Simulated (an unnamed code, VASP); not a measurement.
## Te2Mo in VASP and in the unnamed code

Contents of INCAR:

```
SYSTEM = Te2Mo
PREC = Accurate
ENCUT = 520
EDIFF = 1E-6
ISMEAR = -1
SIGMA = 0.05
LREAL = .False.
LASPH = .True.
NELM = 150
ALGO = Normal
ISIF = 2
LWAVE = .False.
LCHARG = .True.
LMAXMIX = 4
LDAU = .True.
LDAUTYPE = 2
LDAUL = -1 2
LDAUU = 0 5
LDAUJ = 0 0
LDAUPRINT = 1
GGA = PS
LELF = .True.
LVHAR = .True.
NBANDS = 35
```

File KPOINTS:

```
Automatic mesh
0
Gamma
  9 9 2
  0 0 0
```

POSCAR

```
Te2Mo
1.0
    3.5182000000      0.0000000000      0.0000000000
   -1.7591000000      3.0468505756      0.0000000000
    0.0000000000      0.0000000000     13.9736000000
Te Mo
4 2
Direct
    0.6666666667      0.3333333333      0.3790000000
    0.3333333333      0.6666666667      0.8790000000
    0.6666666667      0.3333333333      0.1210000000
    0.3333333333      0.6666666667      0.6210000000
    0.6666666667      0.3333333333      0.7500000000
    0.3333333333      0.6666666667      0.2500000000
```

File input.yaml:

```yaml
crystal:
  lattice:
    - [3.5182, 0.0, 0.0]
    - [-1.7591, 3.0468505756, 0.0]
    - [0.0, 0.0, 13.9736]
  atoms:
    - { symbol: Te, position: [0.6666666667, 0.3333333333, 0.379] }
    - { symbol: Te, position: [0.3333333333, 0.6666666667, 0.879] }
    - { symbol: Te, position: [0.6666666667, 0.3333333333, 0.121] }
    - { symbol: Te, position: [0.3333333333, 0.6666666667, 0.621] }
    - { symbol: Mo, position: [0.6666666667, 0.3333333333, 0.75] }
    - { symbol: Mo, position: [0.3333333333, 0.6666666667, 0.25] }
hamiltonian:
  xc: pbesol
  pseudopotentials: { kind: paw }
  hubbard: { sites: [{ species: Mo, l: d, u_eff: 5.0 }] }
kpoints:
  mp_grid: { grid: [9, 9, 2] }
scf:
  occupations: { method: fermi_dirac, width: 0.05 }
  n_extra_bands: 15
output:
  forces: true
  stress: true
  eigenvalues: true
  dos: { projected: true, de: 0.05, nscf_kmesh: { grid: [14, 14, 3] } }
```

Alike in both runs: functional PBEsol; k mesh 9 × 9 × 2; occupations fermi-dirac, width 0.05 eV; no spin polarisation; Hubbard terms Mo d U = 5.0 eV.

```csv
,VASP,unnamed code
version,VASP 6.6.1,unnamed code
potentials or method,"VASP PAW PBE potentials, release 64 (Te, Mo_sv)",unnamed-code PAW
plane-wave cutoff (eV),520,420
valence electrons in the cell,52,92
task,single point,projected density of states
```

```csv
,VASP,unnamed code,unnamed code less VASP
gap on the k mesh at the Fermi level (eV),0.74,0.74,0.000
least direct gap on the mesh (eV),1.04,0.91,-0.127
pressure (GPa),0.7,-1.7,-2.45
"traceless stress, the component that is largest in VASP (GPa)",0.89,0.19,-0.701
rms of the force components (eV/Å),0.097,0.086,-0.0110
```

VASP's potentials were made for PBE, not for PBEsol. The programs project onto different local orbitals, so the same U acts differently, and such runs can settle in different states. Atom by atom the forces differ by 0.182 eV/Å (rms over components). VASP's potentials hold 52 valence electrons a cell and the unnamed code's 92, so a difference there can come from the potentials and not from the codes.

Spin-orbit coupling is off throughout. Noted on the unnamed code's run: odd divisions of the mesh miss points on the zone boundary, where band edges often lie, so the gap on the mesh can be too wide.

Time and hardware:

- unnamed code: 27 s of wall time on 1 thread of an Intel Xeon at 2.3 GHz, started by `dft run input.yaml --threads 1 --pin off --max-ram 3584MiB --backend cpu --events-out ev --progress --plain --runs-dir out`.

Each run was timed once on a host shared with other jobs, which can slow it. A run may also have computed things that aren't shown. The unnamed code was a development build.
